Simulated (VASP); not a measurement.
A run of VASP 6.6.1 is set up as follows.

INCAR

```
PREC = Accurate
ENCUT = 650
EDIFF = 1E-6
ISMEAR = -1
SIGMA = 0.0388
LREAL = Auto
LASPH = True
NELM = 120
ALGO = Normal
ISIF = 2
LWAVE = False
LCHARG = True
GGA = PE
LELF = True
LVHAR = True
NBANDS = 30
GGA_COMPAT = False
ISYM = -1
```

KPOINTS

```
explicit points
4
Reciprocal
  0.25000000   0.25000000   0.25000000 2
  0.25000000   0.25000000   0.75000000 2
  0.25000000   0.75000000   0.25000000 2
  0.25000000   0.75000000   0.75000000 2
```

The input POSCAR:

```
LiH
1.0
   -4.0785050826     -4.0785050826      0.0000000000
   -4.0785050826      0.0000000000     -4.0785050826
    0.0000000000     -4.0785050826     -4.0785050826
Li H
8 8
Direct
    0.4876135887      0.4803756426      0.5282949160
   -0.0304996555      0.4793052749      0.5335030743
    0.4699117596      0.0252907617      0.5361892301
   -0.0071746876     -0.0395385066      0.5143252141
    0.4941266369      0.5138564149      0.0071062802
   -0.0150819967      0.5529285742     -0.0198722322
    0.5067225511     -0.0052630804      0.0736008645
   -0.0254751429     -0.0125297135      0.0645862871
    0.2966982940      0.2665367526      0.2444063400
    0.7705505906      0.2143524361      0.2691114704
    0.2684745949      0.7536146058      0.2415517402
    0.7419596001      0.7595903247      0.2678699616
    0.2651162566      0.2253149086      0.7969807403
    0.7350709241      0.2515128654      0.7793626428
    0.2429551956      0.7909106240      0.7303004262
    0.7373992282      0.7679614066      0.7614249430
```

Potentials or basis: VASP PAW PBE potentials, release 64 (Li_sv, H).

Launch:

```console
$ cat potpaw_PBE.64/Li_sv/POTCAR potpaw_PBE.64/H/POTCAR > POTCAR
$ mpirun -np 1 vasp_std > vasp.out
```

Question: Predict the largest force.

Answer: 0.911 eV/Å.

Question: Predict the pressure.

Answer: -0.8 GPa.

Question: Predict the band gap on the k mesh.

Answer: 4.35 eV.

Stress tensor (GPa, compression positive):
```
-0.38  0.12 -0.04
 0.12 -1.05  0.05
-0.04  0.05 -0.90
```

Caveat: the atoms stand as in a frame of molecular dynamics; a shifted mesh leaves out Γ, where band edges can lie. A k mesh can miss the band edges.

The PBE single point behind this (16 atoms in its input) took 46 s on one MPI rank of Intel Xeon Platinum 8488C (Sapphire Rapids). The host was shared, so the time is rough.
